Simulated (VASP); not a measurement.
# CeCl3 (Pm-3m) in VASP: single point with LDA+U

Aim: the single point of CeCl3 with LDA+U.

Everything below comes from runs of VASP 6.6.1. Logs are shortened: lines on timing, memory, paths and dates and some standing lists are left out, and cuts for length are marked.

## 1. The cell of the first run

Symmetry: Pm-3m, No. 221, cubic system. Conventional cell: a = 5.677 Å, b = 5.677 Å, c = 5.677 Å, α = 90.00°, β = 90.00°, γ = 90.00°. Ce (site symmetry m-3m) has 6 Cl at 2.84 Å within 3.7 Å. Cl (site symmetry 4/mmm) has 2 Ce at 2.84 Å within 3.7 Å.

## 2. Single point, LDA+U, collinear spin

The input, INCAR:

```
ALGO     = Normal         # electronic algorithm
EDIFF    = 1E-6           # SCF threshold, eV
ENCUT    = 500            # plane-wave cutoff, eV
GGA_COMPAT= False        
ISIF     = 2              # what is computed and relaxed
ISMEAR   = 0              # smearing method
ISPIN    = 2              # spin polarisation
LASPH    = True           # aspherical terms in the spheres
LCHARG   = False          # write CHGCAR
LDAU     = True           # DFT+U
LDAUJ    = 0.7 0        
LDAUL    = 3 -1           # shell
LDAUPRINT= 1            
LDAUTYPE = 1            
LDAUU    = 7 0            # U, eV
LMAXMIX  = 6              # l up to which the mixer works
LORBIT   = 11             # projections on sites
LREAL    = False          # projectors in reciprocal space
LWAVE    = False          # write WAVECAR
MAGMOM   = 1.02 -0.05 -0.05 -0.05 # initial moments
NBANDS   = 28             # bands
NELM     = 200            # most SCF steps
NUPDOWN  = 0.75           # fixed moment
PREC     = Accurate       # precision mode
SIGMA    = 0.05           # smearing width, eV
```

The input, KPOINTS:

```
k-points
0
Gamma
  4 4 4
```

The input, POSCAR:

```
CeCl3
1.0
    5.6773520800      0.0000000000      0.0000000000
    0.0000000000      5.6773520800      0.0000000000
    0.0000000000      0.0000000000      5.6773520800
Ce Cl
1 3
Direct
    0.0000000000      0.0000000000      0.0000000000
    0.5000000000      0.0000000000      0.0000000000
    0.0000000000      0.0000000000      0.5000000000
    0.0000000000      0.5000000000      0.0000000000
```

Potentials or basis: VASP PAW LDA potentials, release 64 (Ce, Cl).

On the command line:

```
cat potpaw_LDA.64/Ce/POTCAR potpaw_LDA.64/Cl/POTCAR > POTCAR
mpirun -np 1 vasp_std > vasp.out
```

OUTCAR:

```text
EDIFF = 1E-6
   ENCUT = 500
   ISIF = 2
   ISMEAR = 0
   ISPIN = 2
   LASPH = True
   LORBIT = 11
   LREAL = False
   NELM = 200
   NUPDOWN = 0.75
   PREC = Accurate

 ion  position               nearest neighbor table
   1  0.000  0.000  0.000-   2 2.84   3 2.84   4 2.84   3 2.84   4 2.84   2 2.84
   2  0.500  0.000  0.000-   1 2.84   1 2.84
   3  0.000  0.000  0.500-   1 2.84   1 2.84
   4  0.000  0.500  0.000-   1 2.84   1 2.84

  LATTYP: Found a simple cubic cell.
 ALAT       =     5.6773520800

  Lattice vectors:

 A1 = (   5.6773520800,   0.0000000000,   0.0000000000)
 A2 = (   0.0000000000,   5.6773520800,   0.0000000000)
 A3 = (   0.0000000000,   0.0000000000,   5.6773520800)

Analysis of symmetry for initial positions (statically):
=====================================================================
 Subroutine PRICEL returns:
 Original cell was already a primitive cell.

 Routine SETGRP: Setting up the symmetry group for a
 simple cubic supercell.

 Subroutine GETGRP returns: Found 48 space group operations
 (whereof 48 operations were pure point group operations)
 out of a pool of 48 trial point group operations.

The static configuration has the point symmetry O_h .

Analysis of symmetry for dynamics (positions and initial velocities):
=====================================================================
 Subroutine PRICEL returns:
 Original cell was already a primitive cell.

 Routine SETGRP: Setting up the symmetry group for a
 simple cubic supercell.

 Subroutine GETGRP returns: Found 48 space group operations
 (whereof 48 operations were pure point group operations)
 out of a pool of 48 trial point group operations.

The dynamic configuration has the point symmetry O_h .

Analysis of structural, dynamic, and magnetic symmetry:
=====================================================================
 Subroutine PRICEL returns:
 Original cell was already a primitive cell.

 Routine SETGRP: Setting up the symmetry group for a
 simple cubic supercell.

 Subroutine GETGRP returns: Found 48 space group operations
 (whereof 48 operations were pure point group operations)
 out of a pool of 48 trial point group operations.

The overall configuration has the point symmetry O_h .

 Subroutine INISYM returns: Found 48 space group operations
 (whereof 48 operations are pure point group operations),
 and found     1 'primitive' translations

----------------------------------------------------------------------------------------

                                     Primitive cell

  volume of cell :     182.9943

  direct lattice vectors                    reciprocal lattice vectors
     5.677352080  0.000000000  0.000000000     0.176138451  0.000000000  0.000000000
     0.000000000  5.677352080  0.000000000     0.000000000  0.176138451  0.000000000
     0.000000000  0.000000000  5.677352080     0.000000000  0.000000000  0.176138451

  length of vectors
     5.677352080  5.677352080  5.677352080     0.176138451  0.176138451  0.176138451

  position of ions in fractional coordinates (direct lattice)
     0.000000000  0.000000000  0.000000000
     0.500000000  0.000000000  0.000000000
     0.000000000  0.000000000  0.500000000
     0.000000000  0.500000000  0.000000000

  ion indices of the primitive-cell ions
   primitive index   ion index
                 1           1
                 2           2
                 3           3
                 4           4

----------------------------------------------------------------------------------------

[... 84 lines left out ...]
   LHFCALC =     F    Hartree Fock is set to
   AEXX    =    0.0000 exact exchange contribution
   IVDW    =     0    specifies the selected vdW correction
   LEPSILON=     F    determine dielectric tensor
   LRPA    =     F    only Hartree local field effects (RPA)
 spin polarized calculation
 Gauss-broadening in eV      SIGMA  =   0.05
  energy-cutoff  :      500.00
  volume of cell :      182.99
 maximum number of plane-waves:      4697
 NGX is ok and might be reduce to    42

atom =   1  type =  1  l = 3

 onsite density matrix

spin component  1

  0.1200 -0.0000 -0.1354 -0.0000 -0.0000  0.0000  0.0000
 -0.0000 -0.0000  0.0000  0.0000  0.0000 -0.0000  0.0000
 -0.1354  0.0000  0.1899  0.0000  0.0000 -0.0000 -0.0000
 -0.0000  0.0000  0.0000  0.0151  0.0000 -0.0000 -0.0000
 -0.0000  0.0000  0.0000  0.0000  0.1899  0.0000  0.1354
  0.0000 -0.0000 -0.0000 -0.0000  0.0000  0.2947  0.0000
  0.0000  0.0000 -0.0000 -0.0000  0.1354  0.0000  0.1200

spin component  2

  0.0105 -0.0000  0.0049 -0.0000 -0.0000 -0.0000  0.0000
 -0.0000 -0.0000  0.0000  0.0000  0.0000  0.0000  0.0000
  0.0049  0.0000  0.0080  0.0000 -0.0000 -0.0000  0.0000
 -0.0000  0.0000  0.0000  0.0143  0.0000 -0.0000  0.0000
 -0.0000  0.0000 -0.0000  0.0000  0.0080  0.0000 -0.0049
 -0.0000  0.0000 -0.0000 -0.0000  0.0000  0.0042 -0.0000
  0.0000  0.0000  0.0000  0.0000 -0.0049 -0.0000  0.0105

 occupancies and eigenvectors

  o = -0.0000  v =  0.0000  1.0000  0.0000 -0.0000  0.0000 -0.0000 -0.0000  0.0000  0.0000  0.0000  0.0000  0.0000  0.0000  0.0000      0.0000  0.0000  0.0000  0.0000  0.0000  0.0000  0.0000  0.0000  0.0000  0.0000  0.0000  0.0000  0.0000  0.0000
  o = -0.0000  v =  0.0000  0.0000  0.0000  0.0000  0.0000  0.0000  0.0000 -0.0000 -1.0000  0.0000 -0.0000 -0.0000 -0.0000  0.0000      0.0000  0.0000  0.0000  0.0000  0.0000  0.0000  0.0000  0.0000  0.0000  0.0000  0.0000  0.0000  0.0000  0.0000
  o =  0.0042  v =  0.0000  0.0000  0.0000  0.0000  0.0000  0.0000  0.0000  0.3931 -0.0000 -0.5075  0.0000 -0.6061 -0.0000 -0.4695      0.0000  0.0000  0.0000  0.0000  0.0000  0.0000  0.0000  0.0000  0.0000  0.0000  0.0000  0.0000  0.0000  0.0000
  o =  0.0042  v =  0.0000  0.0000  0.0000  0.0000  0.0000  0.0000  0.0000 -0.4695  0.0000  0.6061 -0.0000 -0.5075  0.0001 -0.3931      0.0000  0.0000  0.0000  0.0000  0.0000  0.0000  0.0000  0.0000  0.0000  0.0000  0.0000  0.0000  0.0000  0.0000
  o =  0.0042  v =  0.0000  0.0000  0.0000  0.0000  0.0000  0.0000  0.0000  0.0001 -0.0000 -0.0001  0.0000  0.0000  1.0000  0.0000      0.0000  0.0000  0.0000  0.0000  0.0000  0.0000  0.0000  0.0000  0.0000  0.0000  0.0000  0.0000  0.0000  0.0000
  o =  0.0143  v =  0.0000  0.0000  0.0000  0.0000  0.0000  0.0000  0.0000  0.0000  0.0000  0.0000 -1.0000  0.0000  0.0000 -0.0001      0.0000  0.0000  0.0000  0.0000  0.0000  0.0000  0.0000  0.0000  0.0000  0.0000  0.0000  0.0000  0.0000  0.0000
  o =  0.0143  v =  0.0000  0.0000  0.0000  0.0000  0.0000  0.0000  0.0000 -0.6002  0.0000 -0.4649 -0.0001 -0.3986  0.0000  0.5145      0.0000  0.0000  0.0000  0.0000  0.0000  0.0000  0.0000  0.0000  0.0000  0.0000  0.0000  0.0000  0.0000  0.0000
  o =  0.0143  v =  0.0000  0.0000  0.0000  0.0000  0.0000  0.0000  0.0000  0.5145  0.0000  0.3986 -0.0001 -0.4649 -0.0000  0.6002      0.0000  0.0000  0.0000  0.0000  0.0000  0.0000  0.0000  0.0000  0.0000  0.0000  0.0000  0.0000  0.0000  0.0000
  o =  0.0151  v = -0.7432  0.0000 -0.5757 -0.0006 -0.2088 -0.0000  0.2696  0.0000  0.0000  0.0000  0.0000  0.0000  0.0000  0.0000      0.0000  0.0000  0.0000  0.0000  0.0000  0.0000  0.0000  0.0000  0.0000  0.0000  0.0000  0.0000  0.0000  0.0000
  o =  0.0151  v = -0.2696 -0.0000 -0.2088  0.0027  0.5757 -0.0000 -0.7432  0.0000  0.0000  0.0000  0.0000  0.0000  0.0000  0.0000      0.0000  0.0000  0.0000  0.0000  0.0000  0.0000  0.0000  0.0000  0.0000  0.0000  0.0000  0.0000  0.0000  0.0000
  o =  0.0151  v = -0.0003 -0.0000 -0.0002 -1.0000  0.0017 -0.0000 -0.0022  0.0000  0.0000  0.0000  0.0000  0.0000  0.0000  0.0000      0.0000  0.0000  0.0000  0.0000  0.0000  0.0000  0.0000  0.0000  0.0000  0.0000  0.0000  0.0000  0.0000  0.0000
  o =  0.2947  v = -0.0000  0.0000 -0.0000 -0.0000 -0.7906 -0.0024 -0.6124  0.0000  0.0000  0.0000  0.0000  0.0000  0.0000  0.0000      0.0000  0.0000  0.0000  0.0000  0.0000  0.0000  0.0000  0.0000  0.0000  0.0000  0.0000  0.0000  0.0000  0.0000
  o =  0.2947  v =  0.6124  0.0000 -0.7906 -0.0000  0.0000  0.0000  0.0000  0.0000  0.0000  0.0000  0.0000  0.0000  0.0000  0.0000      0.0000  0.0000  0.0000  0.0000  0.0000  0.0000  0.0000  0.0000  0.0000  0.0000  0.0000  0.0000  0.0000  0.0000
  o =  0.2947  v =  0.0000 -0.0000 -0.0000  0.0000  0.0019 -1.0000  0.0014  0.0000  0.0000  0.0000  0.0000  0.0000  0.0000  0.0000      0.0000  0.0000  0.0000  0.0000  0.0000  0.0000  0.0000  0.0000  0.0000  0.0000  0.0000  0.0000  0.0000  0.0000

 number of electron      32.9999991 magnetization       0.7500035

 Free energy of the ion-electron system (eV)
  ---------------------------------------------------
  ext. energy  EPLUGINS =         0.00000000
  ---------------------------------------------------
  free energy    TOTEN  =       -18.68656830 eV

  energy without entropy =      -18.65792237  energy(sigma->0) =      -18.67224533

 E-fermi :   1.3063     XC(G=0):  -6.7038

 val. band max:        1.2901740213   @ k =   0.2500   0.0000   0.0000
 cond. band min:      -0.3794835608   @ k =   0.5000   0.2500   0.2500
 fundamental gap:     -1.6696575822
 Fermi energy:        -0.3833662858

 spin component 1

 k-point     1 :       0.0000    0.0000    0.0000
  band No.  band energies     occupation
      1     -35.9714      1.00000
      2     -18.7037      1.00000
      3     -18.7037      1.00000
      4     -18.7037      1.00000
      5     -15.2408      1.00000
      6     -15.1195      1.00000
[... 299 lines left out ...]
     27       5.2065      0.00000
     28       5.9573      0.00000
 Fermi energy:         1.3063191928

 spin component 2

 k-point     1 :       0.0000    0.0000    0.0000
  band No.  band energies     occupation
      1     -35.6187      1.00000
      2     -18.4527      1.00000
      3     -18.4527      1.00000
      4     -18.4527      1.00000
      5     -15.2500      1.00000
      6     -15.1307      1.00000
[... 299 lines left out ...]
     27       5.2016      0.00000
     28       5.9693      0.00000

------------------------ aborting loop because EDIFF is reached ----------------------------------------

  FORCE on cell =-STRESS in cart. coord.  units (eV):
  Direction    XX          YY          ZZ          XY          YZ          ZX
  --------------------------------------------------------------------------------------
  -------------------------------------------------------------------------------------
  Total       -4.4826314     -4.4826314     -4.4826314      0.0000000     -0.0000000     -0.0000000
  in kB      -39.2469695    -39.2469695    -39.2469695      0.0000000     -0.0000000     -0.0000000
  external PRESSURE =     -39.2469695 kB  Pullay stress =       0.0000000 kB

 VOLUME and BASIS-vectors are now :
 -----------------------------------------------------------------------------
  energy-cutoff  :      500.00
  volume of cell :      182.99
      direct lattice vectors                 reciprocal lattice vectors
     5.677352080  0.000000000  0.000000000     0.176138451  0.000000000  0.000000000
     0.000000000  5.677352080  0.000000000     0.000000000  0.176138451  0.000000000
     0.000000000  0.000000000  5.677352080     0.000000000  0.000000000  0.176138451

 POSITION                                       TOTAL-FORCE (eV/Angst)
 -----------------------------------------------------------------------------------
      0.00000      0.00000      0.00000         0.000000      0.000000      0.000000
      2.83868      0.00000      0.00000         0.000000      0.000000      0.000000
      0.00000      0.00000      2.83868         0.000000      0.000000      0.000000
      0.00000      2.83868      0.00000         0.000000      0.000000      0.000000
 -----------------------------------------------------------------------------------
    total drift:                               -0.000000     -0.000000     -0.000000

  FREE ENERGIE OF THE ION-ELECTRON SYSTEM (eV)
  ---------------------------------------------------
  free  energy   TOTEN  =       -18.6865682957 eV

  energy  without entropy=      -18.6579223659  energy(sigma->0) =      -18.67224533

 total charge

# of ion       s       p       d       f       tot
--------------------------------------------------
    1        2.016   5.740   0.588   0.982   9.325
    2        1.588   3.516   0.000   0.000   5.104
    3        1.588   3.516   0.000   0.000   5.104
    4        1.588   3.516   0.000   0.000   5.104
--------------------------------------------------
tot          6.781  16.288   0.588   0.982  24.638

 magnetization (x)

# of ion       s       p       d       f       tot
--------------------------------------------------
    1       -0.002  -0.002  -0.058   0.873   0.810
    2       -0.000  -0.009   0.000   0.000  -0.009
    3       -0.000  -0.009   0.000   0.000  -0.009
    4       -0.000  -0.009   0.000   0.000  -0.009
--------------------------------------------------
tot         -0.003  -0.029  -0.058   0.873   0.783
```

Wall time 3 min (1 thread of Intel Xeon 8481C, shared host); peak memory 0.28 GiB.

Results:

| Item | Value |
| --- | --- |
| Free energy | -18.6866 eV |
| Pressure | -3.9 GPa |
| Net moment | 0.75 μB per cell |
| Site moments | Ce +0.81; Cl -0.01 μB |
| Valence electrons inside the program's atomic spheres | Ce 9.32; Cl 5.10 |

Eigenvalues of the final occupation matrices:
```tsv
site	spin	trace	eigenvalues
site 1 f	1	0.93	0.00 0.02 0.02 0.02 0.29 0.29 0.29
site 1 f	2	0.06	0.00 0.00 0.00 0.00 0.01 0.01 0.01
```

Caveat: the magnetic or orbital state may not be the lowest; the cell stands under tension; spin-orbit coupling is left out, which moves the levels of the heavy elements; the total moment is fixed, so each spin has its own Fermi level and the state may be an excited one.
